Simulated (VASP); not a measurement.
Wanted: the native input for a VASP 6.6.1 run.

```yaml
Task: single point
Functional: PBE
Dispersion: D3(BJ)
Potentials_or_basis: VASP PAW PBE potentials, release 64 (Se, Mo_sv)
Cutoff: 400 eV
k_mesh: 9 × 9 × 1
Occupations: gaussian, width 0.02 eV
Spin: no spin polarisation
Dipole_correction: yes
Further_INCAR_settings: ALGO = Normal; EDIFF = 1e-06; NBANDS = 20; NELMDL = -8
```

The structure of MoSe2 lies in POSCAR:

```
MoSe2
1.0
    3.2380000000      0.0000000000      0.0000000000
   -1.6190000000      2.8041902575      0.0000000000
    0.0000000000      0.0000000000     32.6832869434
Se Mo
2 1
Direct
    0.3333333333      0.6666666667      0.4496264475
    0.3333333333      0.6666666667      0.5503507108
    0.0000000000      0.0000000000      0.4999876645
```

These files were run (other wordings do the same):

INCAR

```
  ALGO = Normal
  DIPOL = 0.5 0.5 0.500
  EDIFF = 1E-6
  ENCUT = 400
  GGA = PE
  GGA_COMPAT = False
  IDIPOL = 3
  ISIF = 2
  ISMEAR = 0
  IVDW = 12
  LASPH = True
  LCHARG = False
  LDIPOL = True
  LREAL = False
  LWAVE = False
  NBANDS = 20
  NELM = 120
  NELMDL = -8
  PREC = Accurate
  SIGMA = 0.02
```

KPOINTS

```
k-points
0
Gamma
  9 9 1
```

Potentials or basis: VASP PAW PBE potentials, release 64 (Se, Mo_sv).

Run with:

```console
$ cat potpaw_PBE.64/Se/POTCAR potpaw_PBE.64/Mo_sv/POTCAR > POTCAR
$ mpirun -np 1 vasp_std > vasp.out
```

It gave:

```yaml
Largest_force: 0.839 eV/Å
Band_gap_on_the_k_mesh: 1.64 eV
Dispersion_energy_per_atom: -0.359 eV
```

It took 61 s on 1 thread of AMD EPYC 9R45 96-Core Processor (Zen 5), on a shared host, peak memory 0.32 GiB.
